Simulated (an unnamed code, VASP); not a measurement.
**Ge2Sb2Te5 in VASP and in the unnamed code**

File INCAR:

```
SYSTEM = Ge2Sb2Te5
PREC = Accurate ; ENCUT = 520
EDIFF = 1E-6 ; ISMEAR = 0
SIGMA = 0.15 ; LREAL = .False.
LASPH = .True. ; NELM = 80
ALGO = Normal ; ISIF = 2
LWAVE = .False. ; LCHARG = .False.
GGA = PS ; NBANDS = 44
```

File KPOINTS:

```
regular mesh
0
Gamma
  11 11 3
  0 0 0
```

POSCAR

```
Ge2Sb2Te5
1.0
   -4.2017346381      0.0000000000      0.0000000000
   -2.1008673191     -3.6388089366      0.0000000000
   -2.1006572323     -1.2128150185     17.1060817248
Ge Sb Te
2 2 5
Direct
    0.9432364781      0.9432364781      0.1703075964
   -0.1646809981     -0.1646809981      0.4940924036
    0.0170669380      0.0170669380      0.9488940753
    0.4281885420      0.4281885420      0.7155059247
   -0.2773722600     -0.2773722600      0.8322000000
    0.1289343536      0.1289343536      0.6132582649
    0.6496211264      0.6496211264      0.0511417351
    0.2490477048      0.2490477048      0.2528821737
    0.5295077752      0.5295077752      0.4115178263
```

Input for the unnamed code:

```yaml
crystal:
  lattice:
    - [-4.2017346381, 0.0, 0.0]
    - [-2.1008673191, -3.6388089366, 0.0]
    - [-2.1006572323, -1.2128150185, 17.1060817248]
  atoms:
    - { symbol: Ge, position: [0.9432364781, 0.9432364781, 0.1703075964] }
    - { symbol: Ge, position: [-0.1646809981, -0.1646809981, 0.4940924036] }
    - { symbol: Sb, position: [0.017066938, 0.017066938, 0.9488940753] }
    - { symbol: Sb, position: [0.428188542, 0.428188542, 0.7155059247] }
    - { symbol: Te, position: [-0.27737226, -0.27737226, 0.8322] }
    - { symbol: Te, position: [0.1289343536, 0.1289343536, 0.6132582649] }
    - { symbol: Te, position: [0.6496211264, 0.6496211264, 0.0511417351] }
    - { symbol: Te, position: [0.2490477048, 0.2490477048, 0.2528821737] }
    - { symbol: Te, position: [0.5295077752, 0.5295077752, 0.4115178263] }
basis:
  ecutwfc: 420
kpoints:
  mp_grid: { grid: [11, 11, 3] }
hamiltonian:
  xc: pbesol
scf:
  occupations: { method: gaussian, width: 0.15 }
output:
  forces: true
  stress: true
  eigenvalues: true
```

Alike in both runs: task single point; functional PBEsol; k mesh 11 × 11 × 3; occupations gaussian, width 0.15 eV; no spin polarisation.

|  | VASP | unnamed code |
| --- | --- | --- |
| version | VASP 6.6.1 | unnamed code |
| potentials or method | VASP PAW PBE potentials, release 64 (Ge_d, Sb, Te) | scalar-relativistic, plane waves, PAW |
| plane-wave cutoff (eV) | 520 | 420 |
| valence electrons in the cell | 68 | 138 |

The unnamed code gave:

- gap on the k mesh at the Fermi level (eV): none
- pressure (GPa): 0.4
- traceless stress, the component that is largest in VASP (GPa): 1.35
- rms of the force components (eV/Å): 0.116

Task: Which values does VASP return?

Result: gap on the k mesh at the Fermi level (eV): none; pressure (GPa): 0.5; traceless stress, the component that is largest in VASP (GPa): 1.35; rms of the force components (eV/Å): 0.122.

VASP's potentials were made for PBE, not for PBEsol. Atom by atom the forces differ by 0.013 eV/Å (rms over components). A gap of «none» marks a metal or a gap that the smearing closes. VASP's potentials hold 68 valence electrons a cell and the unnamed code's 138, so a difference there can come from the potentials and not from the codes.

Spin-orbit coupling is off throughout.

Cost of the runs:

- unnamed code: 96 s of wall time on 2 threads of an Intel Xeon Platinum 8375C (Ice Lake), started by `dft run input.yaml --threads 2 --pin off --max-ram 5120MiB --backend cpu --events-out ev --progress --plain --runs-dir out`.

Each time is that of a single run on a shared host, so it is rough. A run may also have computed things that aren't shown. The unnamed code was a development build.
